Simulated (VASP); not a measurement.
# Fe2Si (I4/mmm) in VASP: notebook, part 2 of 2

VASP 6.6.1.

## (4) Single point, PBEsol, collinear spin, ferromagnetic start

This run uses another cell than the first one, of 10.13 Å³/atom.

INCAR reads:

```
ALGO = Normal
EDIFF = 1E-6
ENCUT = 520
GGA = PS
ISIF = 2
ISMEAR = -1
ISPIN = 2
LASPH = T
LCHARG = F
LMAXMIX = 4
LORBIT = 11
LREAL = F
LWAVE = F
MAGMOM = 3 3 0
NBANDS = 21
NELM = 150
PREC = Accurate
SIGMA = 0.05
```

KPOINTS reads:

```
k-points
0
Gamma
  14 14 14
```

POSCAR reads:

```
Fe2Si
1.0
   -1.3199766081      1.3199766081      4.3616737609
    1.3199766081     -1.3199766081      4.3616737609
    1.3199766081      1.3199766081     -4.3616737609
Fe Si
2 1
Direct
    0.6603680000      0.6603680000      0.0000000000
    0.3396320000      0.3396320000      0.0000000000
    0.0000000000      0.0000000000      0.0000000000
```

Potentials or basis: VASP PAW PBE potentials, release 64 (Fe, Si).

Started as:

```
cat potpaw_PBE.64/Fe/POTCAR potpaw_PBE.64/Si/POTCAR > POTCAR
mpirun -np 1 vasp_std > vasp.out
```

OUTCAR:

```text
EDIFF = 1E-6
   ENCUT = 520
   GGA = PS
   ISIF = 2
   ISMEAR = -1
   ISPIN = 2
   LASPH = T
   LORBIT = 11
   LREAL = F
   NELM = 150
   PREC = Accurate

 ion  position               nearest neighbor table
   1  0.660  0.660  0.000-   3 2.33   3 2.33   3 2.33   3 2.33   2 2.44   2 2.44   2 2.44   2 2.44
                             2 2.80   3 2.96
   2  0.340  0.340  0.000-   3 2.33   3 2.33   3 2.33   3 2.33   1 2.44   1 2.44   1 2.44   1 2.44
                             1 2.80   3 2.96
   3  0.000  0.000  0.000-   1 2.33   1 2.33   1 2.33   2 2.33   1 2.33   2 2.33   2 2.33   2 2.33
                             1 2.96   2 2.96

  LATTYP: Found a body centered tetragonal cell.
 ALAT       =     2.6399532162
 C/A-ratio  =     3.3043568607

  Lattice vectors:

 A1 = (  -1.3199766081,   1.3199766081,   4.3616737609)
 A2 = (   1.3199766081,  -1.3199766081,   4.3616737609)
 A3 = (   1.3199766081,   1.3199766081,  -4.3616737609)

Analysis of symmetry for initial positions (statically):
=====================================================================
 Subroutine PRICEL returns:
 Original cell was already a primitive cell.
[... 780 lines left out ...]
      5       7.6620      1.00000
      6       8.8670      1.00000
[... 565 lines left out ...]
     20      25.1403      0.00000
     21      26.1179      0.00000

 [... further k-points ...]
[... 5 lines left out ...]
  --------------------------------------------------------------------------------------
  -------------------------------------------------------------------------------------
  Total        1.4579625      1.4579625      1.3242961      0.0000000      0.0000000      0.0000000
  in kB       76.8442365     76.8442365     69.7991351      0.0000000      0.0000000      0.0000000
  external PRESSURE =      74.4958694 kB  Pullay stress =       0.0000000 kB

 VOLUME and BASIS-vectors are now :
 -----------------------------------------------------------------------------
  energy-cutoff  :      520.00
  volume of cell :       30.40
      direct lattice vectors                 reciprocal lattice vectors
    -1.319976608  1.319976608  4.361673761     0.000000000  0.378794591  0.114634892
     1.319976608 -1.319976608  4.361673761     0.378794591  0.000000000  0.114634892
     1.319976608  1.319976608 -4.361673761     0.378794591  0.378794591  0.000000000

 POSITION                                       TOTAL-FORCE (eV/Angst)
 -----------------------------------------------------------------------------------
      0.00000      0.00000      5.76062         0.000000      0.000000      0.283920
      0.00000      0.00000      2.96273         0.000000      0.000000     -0.283920
      0.00000      0.00000      0.00000        -0.000000     -0.000000      0.000000
 -----------------------------------------------------------------------------------
    total drift:                               -0.000000     -0.000000      0.000000

  FREE ENERGIE OF THE ION-ELECTRON SYSTEM (eV)
  ---------------------------------------------------
  free  energy   TOTEN  =       -24.6739754831 eV

  energy  without entropy=      -24.6556364568  energy(sigma->0) =      -24.66480597

 total charge

# of ion       s       p       d       tot
------------------------------------------
    1        0.491   0.649   6.528   7.668
    2        0.491   0.649   6.528   7.668
    3        0.719   0.955   0.000   1.674
--------------------------------------------------
tot          1.701   2.252  13.057  17.010

 magnetization (x)

# of ion       s       p       d       tot
------------------------------------------
    1       -0.004  -0.016   1.144   1.123
    2       -0.004  -0.016   1.144   1.123
    3       -0.010  -0.027   0.000  -0.038
--------------------------------------------------
tot         -0.019  -0.060   2.287   2.209
```

OSZICAR:

```text
N       E                     dE             d eps       ncg     rms          rms(c)
DAV:   1     0.106106583200E+03    0.10611E+03   -0.85449E+03 21104   0.112E+03
DAV:   2    -0.216953450182E+02   -0.12780E+03   -0.11647E+03 20671   0.236E+02
DAV:   3    -0.272511646936E+02   -0.55558E+01   -0.53252E+01 24010   0.603E+01
DAV:   4    -0.273420467472E+02   -0.90882E-01   -0.90697E-01 23611   0.703E+00
DAV:   5    -0.273438934337E+02   -0.18467E-02   -0.18466E-02 24414   0.102E+00    0.246E+01
DAV:   6    -0.270770009002E+02    0.26689E+00   -0.22222E+01 24972   0.862E+01    0.134E+01
DAV:   7    -0.247712660592E+02    0.23057E+01   -0.72526E+00 27049   0.476E+01    0.541E+00
DAV:   8    -0.247040154696E+02    0.67251E-01   -0.22831E-01 26654   0.421E+00    0.210E+00
DAV:   9    -0.246782905218E+02    0.25725E-01   -0.25490E-02 27960   0.243E+00    0.597E-01
DAV:  10    -0.246746716152E+02    0.36189E-02   -0.19446E-03 23643   0.388E-01    0.257E-01
DAV:  11    -0.246739695801E+02    0.70204E-03   -0.56483E-04 27181   0.178E-01    0.110E-01
DAV:  12    -0.246739757211E+02   -0.61411E-05   -0.37703E-05 24921   0.598E-02    0.588E-02
DAV:  13    -0.246739754831E+02    0.23808E-06   -0.46770E-06 25553   0.201E-02
   1 F= -.24673975E+02 E0= -.24664806E+02  d E =-.183390E-01  mag=     2.1875
```

It took 11 min on 1 thread of Intel Xeon 6975P-C (Granite Rapids), shared host; peak memory 0.4 GiB.

Results:

```
Free energy                                           : -24.6740 eV
Pressure                                              : 7.4 GPa
Largest force                                         : 0.284 eV/Å
Net moment                                            : 2.19 μB per cell
Site moments                                          : Fe +1.12; Si -0.04 μB
Valence electrons inside the program's atomic spheres : Fe 7.67; Si 1.67
```

Forces on the atoms (eV/Å):
```
Fe   0.000  0.000  0.284
Fe   0.000  0.000 -0.284
Si   0.000  0.000  0.000
```

Levels at points of the mesh, in eV from the Fermi level:
Spin up:
| k point | band 8 | band 9 | band 10 | band 11 | band 12 | band 13 | band 14 | band 15 |
| --- | --- | --- | --- | --- | --- | --- | --- | --- |
| (0.00, 0.00, 0.00) | -1.34 | -1.34 | -1.21 | -0.45 | -0.27 | 0.03 | 7.88 | 7.88 |
| (0.50, 0.00, 0.00) | -2.12 | -2.11 | -0.73 | -0.38 | 0.08 | 0.55 | 4.04 | 6.93 |
| (0.50, 0.50, 0.00) | -1.55 | -0.35 | 0.09 | 0.11 | 2.00 | 2.02 | 2.96 | 3.00 |
| (0.50, 0.50, 0.50) | -1.14 | -0.47 | -0.40 | -0.40 | -0.35 | 4.03 | 6.27 | 6.27 |
Spin down:
| k point | band 5 | band 6 | band 7 | band 8 | band 9 | band 10 | band 11 | band 12 | band 13 | band 14 |
| --- | --- | --- | --- | --- | --- | --- | --- | --- | --- | --- |
| (0.00, 0.00, 0.00) | -1.98 | -0.77 | -0.77 | -0.49 | -0.49 | 0.03 | 0.64 | 1.03 | 1.03 | 8.11 |
| (0.50, 0.00, 0.00) | -2.46 | -1.39 | -1.38 | -1.12 | -1.12 | 0.36 | 0.72 | 1.30 | 1.69 | 4.66 |
| (0.50, 0.50, 0.00) | -2.60 | -1.99 | -1.49 | -0.73 | 1.10 | 1.22 | 1.24 | 2.16 | 2.62 | 3.76 |
| (0.50, 0.50, 0.50) | -1.46 | -1.46 | -1.35 | 0.11 | 0.64 | 0.64 | 0.94 | 0.96 | 4.10 | 6.35 |

Caveat: the cell stands under pressure; the PAW data sets were made with another functional, which shifts forces and pressure a little.

## (5) Single point, PBEsol, collinear spin, ferromagnetic start

This run uses another cell than the first one, of 10.35 Å³/atom.

INCAR reads:

```
ALGO     = Normal         # electronic algorithm
EDIFF    = 1E-6           # SCF threshold, eV
ENCUT    = 520            # plane-wave cutoff, eV
GGA      = PS             # functional
ISIF     = 2              # what is computed and relaxed
ISMEAR   = -1             # smearing method
ISPIN    = 2              # spin polarisation
LASPH    = True           # aspherical terms in the spheres
LCHARG   = False          # write CHGCAR
LMAXMIX  = 4              # l up to which the mixer works
LORBIT   = 11             # projections on sites
LREAL    = False          # projectors in reciprocal space
LWAVE    = False          # write WAVECAR
MAGMOM   = 3 3 0          # initial moments
NBANDS   = 21             # bands
NELM     = 150            # most SCF steps
PREC     = Accurate       # precision mode
SIGMA    = 0.05           # smearing width, eV
```

KPOINTS is that of step 4.

POSCAR reads:

```
Fe2Si
1.0
   -1.3292725243      1.3292725243      4.3923907854
    1.3292725243     -1.3292725243      4.3923907854
    1.3292725243      1.3292725243     -4.3923907854
Fe Si
2 1
Direct
    0.6603680000      0.6603680000      0.0000000000
    0.3396320000      0.3396320000      0.0000000000
    0.0000000000      0.0000000000      0.0000000000
```

Started as:

```
cat potpaw_PBE.64/Fe/POTCAR potpaw_PBE.64/Si/POTCAR > POTCAR
mpirun -np 1 vasp_std > vasp.out
```

Wall time 9.2 min (1 thread of Intel Xeon 6975P-C (Granite Rapids), shared host); peak memory 0.41 GiB.

Results (log left out):

```yaml
Free_energy: -24.6919 eV
Pressure: 1.7 GPa
Largest_force: 0.248 eV/Å
Net_moment: 2.25 μB per cell
Site_moments: Fe +1.16; Si -0.04 μB
Valence_electrons_inside_the_program's_atomic_spheres: Fe 7.61; Si 1.66
```

Forces in eV/Å, atoms in the order of the input:
```
Fe   0.000  0.000  0.248
Fe   0.000  0.000 -0.248
Si   0.000  0.000  0.000
```

Stress tensor (GPa, compression positive):
```
1.93 0.00 0.00
0.00 1.93 0.00
0.00 0.00 1.32
```

Levels at points of the mesh, in eV from the Fermi level:
Spin up:
| k point | band 9 | band 10 | band 11 | band 12 | band 13 | band 14 |
| --- | --- | --- | --- | --- | --- | --- |
| (0.00, 0.00, 0.00) | -1.32 | -1.20 | -0.47 | -0.29 | 0.00 | 7.71 |
| (0.50, 0.00, 0.00) | -2.06 | -0.72 | -0.39 | 0.05 | 0.51 | 3.93 |
| (0.50, 0.50, 0.00) | -0.36 | 0.06 | 0.08 | 1.85 | 2.02 | 2.87 |
| (0.50, 0.50, 0.50) | -0.48 | -0.40 | -0.40 | -0.37 | 3.95 | 6.15 |
Spin down:
| k point | band 7 | band 8 | band 9 | band 10 | band 11 | band 12 |
| --- | --- | --- | --- | --- | --- | --- |
| (0.00, 0.00, 0.00) | -0.71 | -0.44 | -0.44 | 0.07 | 0.65 | 1.03 |
| (0.50, 0.00, 0.00) | -1.30 | -1.04 | -1.04 | 0.39 | 0.74 | 1.31 |
| (0.50, 0.50, 0.00) | -1.43 | -0.67 | 1.12 | 1.23 | 1.25 | 2.15 |
| (0.50, 0.50, 0.50) | -1.26 | 0.15 | 0.66 | 0.66 | 0.96 | 0.98 |

Caveat: the PAW data sets were made with another functional, which shifts forces and pressure a little.

## (6) Summary

| cell | gap on the mesh (eV) | pressure (GPa) | moment (μB) | largest force (eV/Å) |
| --- | --- | --- | --- | --- |
| a = 4.907 Å, angles 147.7, 147.7, 46.3°, 3 atoms | none | -15.4 | 2.49 | 0.09 |
| a = 4.938 Å, angles 147.7, 147.7, 46.3°, 3 atoms | none | -18.5 | 2.56 | 0.06 |
| a = 4.744 Å, angles 147.7, 147.7, 46.3°, 3 atoms | none | 7.4 | 2.19 | 0.28 |
| a = 4.778 Å, angles 147.7, 147.7, 46.3°, 3 atoms | none | 1.7 | 2.25 | 0.25 |

Alike in all rows: task single point; level PBEsol; potentials or basis VASP PAW PBE potentials, release 64 (Fe, Si); spin collinear, ferromagnetic start; k mesh 14 × 14 × 14; cutoff (eV) 520; smearing fermi-dirac 0.05 eV.

Caveats: the PAW data sets were made with another functional, which shifts forces and pressure a little; the cell stands under tension (at least some runs); the cell stands under pressure (at least some runs).

Total energies depend on the potentials used, so only differences within one code and one set of settings carry meaning.
